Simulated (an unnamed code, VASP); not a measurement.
**One calculation of ZrH, two programs**

```
CELL_PARAMETERS angstrom
3.24279 0.00000 0.00000
0.00000 3.24279 0.00000
0.00000 0.00000 4.94800
ATOMIC_POSITIONS crystal
Zr 0.00000 0.50000 0.00000
Zr 0.50000 0.00000 0.50000
H 0.00000 0.00000 0.75000
H 0.00000 0.00000 0.25000
```

Alike in both runs: task single point; functional r2SCAN; k mesh 14 × 14 × 10; occupations gaussian, width 0.15 eV; no spin polarisation.

```csv
,VASP,unnamed code
version,VASP 6.6.1,unnamed code
potentials or method,"VASP PAW PBE potentials, release 64 (Zr_sv, H)","scalar-relativistic, plane waves, PAW"
plane-wave cutoff (eV),520,500
valence electrons in the cell,26,26
```

```tsv
	VASP	unnamed code	unnamed code less VASP
gap on the k mesh at the Fermi level (eV)	none	none	-
pressure (GPa)	0.9	1.0	+0.04
traceless stress, the component that is largest in VASP (GPa)	0.31	0.33	+0.023
```

VASP's potentials were made for PBE, not for r2SCAN. A gap of «none» marks a metal or a gap that the smearing closes.

Time and hardware:

- unnamed code: 24 s of wall time on 1 thread of an Arm Neoverse V2, started by `dft run input.yaml --threads 1 --pin off --max-ram 2560MiB --backend cpu --events-out ev --progress --plain --runs-dir out`.

Each time is that of a single run on a shared host, so it is rough. A time includes anything else that the run computed. The unnamed code was a development build. These times show the scale of the cost.
